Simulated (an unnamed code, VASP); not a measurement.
## MoS2: VASP beside the unnamed code

```
Mo S
1.0
     1.59259    0.91948    7.37678
    -1.59259    0.91948    7.37678
     0.00000   -1.83897    7.37678
Mo S
1 2
Direct
  0.00068 0.00068 0.00068
  0.40462 0.40462 0.40462
  0.26340 0.26340 0.26340
```

Alike in both runs: functional PBE; k mesh 12 × 12 × 12; occupations gaussian, width 0.02 eV; no spin polarisation.

The unnamed code relaxed the structure, and its values are those at the end. VASP's run is a single point on that final structure, the one shown.

```csv
,VASP,unnamed code
version,VASP 6.6.1,unnamed code
potentials or method,"VASP PAW PBE potentials, release 64 (Mo_sv, S)","scalar-relativistic, plane waves, PAW"
plane-wave cutoff (eV),520,420
valence electrons in the cell,26,26
```

VASP gave:

```
gap on the k mesh at the Fermi level (eV) : 1.45
least direct gap on the mesh (eV)         : 1.68
pressure (GPa)                            : -0.1
rms of the force components (eV/Å)        : 0.007
```

Which values does the unnamed code return?

gap on the k mesh at the Fermi level (eV): 1.44; least direct gap on the mesh (eV): 1.67; pressure (GPa): 0.0; rms of the force components (eV/Å): 0.001.

Run times:

|  | VASP | unnamed code |
| --- | --- | --- |
| wall time | not given | 211 s |
| run on | 1 core | 1 thread |
| processor | Intel Xeon 6975P-C (Granite Rapids) | not recorded |
| launch command | `mpirun -np 1 vasp_std > vasp.out` | `dft run input.yaml --threads 1 --pin off --max-ram 1331MiB --backend cpu --events-out ev --progress --plain --runs-dir out` |

Each time is that of a single run on a shared host, so it is rough. The unnamed code's time covers its whole relaxation, of 5 steps. The unnamed code was a development build.
